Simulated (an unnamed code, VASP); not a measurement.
## TiC in VASP and in the unnamed code

File POSCAR:

```
TiC
1.0
    0.0000000000      2.1099000000      2.1640000000
    2.2181000000      0.0000000000      2.1640000000
    2.2181000000      2.1099000000      0.0000000000
Ti C
1 1
Direct
    0.0000000000      0.0000000000      0.0000000000
    0.5000000000      0.5000000000      0.5000000000
```

Contents of INCAR.step1:

```
SYSTEM = TiC
PREC     = Accurate       ! precision mode
ENCUT    = 520            ! plane-wave cutoff, eV
ISMEAR   = 0              ! smearing method
SIGMA    = 0.15           ! smearing width, eV
LREAL    = .FALSE.        ! projectors in reciprocal space
LASPH    = .TRUE.         ! aspherical terms in the spheres
NELM     = 80             ! most SCF steps
NBANDS   = 15             ! bands
GGA      = PE             ! functional
ALGO     = Normal         ! electronic algorithm
EDIFF    = 1E-4           ! SCF threshold, eV
LWAVE    = .TRUE.         ! write WAVECAR
LCHARG   = .FALSE.        ! write CHGCAR
```

Contents of INCAR.step2:

```
SYSTEM = TiC
PREC     = Accurate       ! precision mode
ENCUT    = 520            ! plane-wave cutoff, eV
EDIFF    = 1E-7           ! SCF threshold, eV
ISMEAR   = 0              ! smearing method
SIGMA    = 0.15           ! smearing width, eV
LREAL    = .FALSE.        ! projectors in reciprocal space
LASPH    = .TRUE.         ! aspherical terms in the spheres
NELM     = 80             ! most SCF steps
ALGO     = Normal         ! electronic algorithm
ISIF     = 2              ! what is computed and relaxed
LWAVE    = .FALSE.        ! write WAVECAR
LCHARG   = .FALSE.        ! write CHGCAR
METAGGA  = R2SCAN         ! meta-GGA
LMIXTAU  = .TRUE.       
NBANDS   = 15             ! bands
ISTART   = 1
```

KPOINTS

```
Automatic mesh
0
G
  18 18 18
  0 0 0
```

Input for the unnamed code:

```yaml
crystal:
  lattice:
    - [0.0, 2.1099, 2.164]
    - [2.2181, 0.0, 2.164]
    - [2.2181, 2.1099, 0.0]
  atoms:
    - { symbol: Ti, position: [0.0, 0.0, 0.0] }
    - { symbol: C, position: [0.5, 0.5, 0.5] }
basis:
  ecutwfc: 500
kpoints:
  mp_grid: { grid: [18, 18, 18] }
hamiltonian:
  xc: r2scan
scf:
  occupations: { method: gaussian, width: 0.15 }
output:
  forces: true
  stress: true
  eigenvalues: true
```

Change from the starting cell: strain +0.0250 x Voigt [1, -1, 0, 0, 0, 0], atoms carried along.

Alike in both runs: task single point; functional r2SCAN; k mesh 18 × 18 × 18; occupations gaussian, width 0.15 eV; no spin polarisation.

|  | VASP | unnamed code |
| --- | --- | --- |
| version | VASP 6.6.1 | unnamed code |
| potentials or method | VASP PAW PBE potentials, release 64 (Ti_sv, C) | scalar-relativistic, plane waves, PAW |
| plane-wave cutoff (eV) | 520 | 500 |
| valence electrons in the cell | 16 | 16 |

```csv
,VASP,unnamed code,unnamed code less VASP
gap on the k mesh at the Fermi level (eV),none,none,-
pressure (GPa),2.0,1.0,-0.94
"traceless stress, the component that is largest in VASP (GPa)",10.72,10.59,-0.132
```

VASP's potentials were made for PBE, not for r2SCAN. A gap of «none» marks a metal or a gap that the smearing closes. The functional is the same, so the differences come from potentials, cutoffs and numerics.

Cost of the runs:

- unnamed code: 48 s of wall time on 1 thread of an Intel Xeon at 2.5 GHz (Skylake/Cascade Lake), started by `dft run input.yaml --threads 1 --pin off --max-ram 2560MiB --backend cpu --events-out ev --progress --plain --runs-dir out`.

Each run was timed once on a shared host, so it is rough. A time includes anything else that the run computed. The unnamed code was a development build. These times show the scale of the cost.
